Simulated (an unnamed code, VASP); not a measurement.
# Two plane-wave programs on PtSe2

```
Pt Se
1.0
     3.72865    0.00000    0.00000
    -1.86433    3.22911    0.00000
     0.00000    0.00000    5.27716
Pt Se
1 2
Direct
  0.00000 0.00000 0.00000
  0.33333 0.66667 0.24622
  0.66667 0.33333 0.75378
```

Alike in both runs: task single point; functional HSE06; k mesh 6 × 6 × 2; occupations gaussian, width 0.05 eV; no spin polarisation.

|  | VASP | unnamed code |
| --- | --- | --- |
| version | VASP 6.6.1 | unnamed code |
| potentials or method | VASP PAW PBE potentials, release 64 (Pt, Se) | plane waves |
| plane-wave cutoff (eV) | 400 | 420 |
| valence electrons in the cell | 22 | 50 |

```tsv
	VASP	unnamed code	unnamed code less VASP
pressure (GPa)	-0.7	-0.5	+0.26
traceless stress, the component that is largest in VASP (GPa)	0.48	0.48	0.000
rms of the force components (eV/Å)	0.142	0.139	-0.0031
```

Atom by atom the forces differ by 0.003 eV/Å (rms over components). With one functional, cell and mesh, what is left measures potentials, basis and numerics. VASP's potentials hold 22 valence electrons a cell and the unnamed code's 50, so a difference there can come from the potentials and not from the codes. The unnamed code's warnings: stress exchange threshold loose, stress scf threshold loose.

The k mesh is coarse, so the values compare programs but aren't converged. Spin-orbit coupling is off throughout.

How long it took:

|  | VASP | unnamed code |
| --- | --- | --- |
| wall time | not given | 27 s |
| run on | 1 core | 4 threads |
| processor | virtual AMD Turin | Arm Neoverse N1 |
| launch command | `mpirun -np 1 vasp_std > vasp.out` | `dft run input.yaml --threads 4 --pin off --max-ram 3686MiB --backend cpu --events-out ev --progress --plain --runs-dir out` |

Each time is that of a single run on a host shared with other jobs, which can slow it. A run may also have computed things that aren't shown. The unnamed code was a development build.
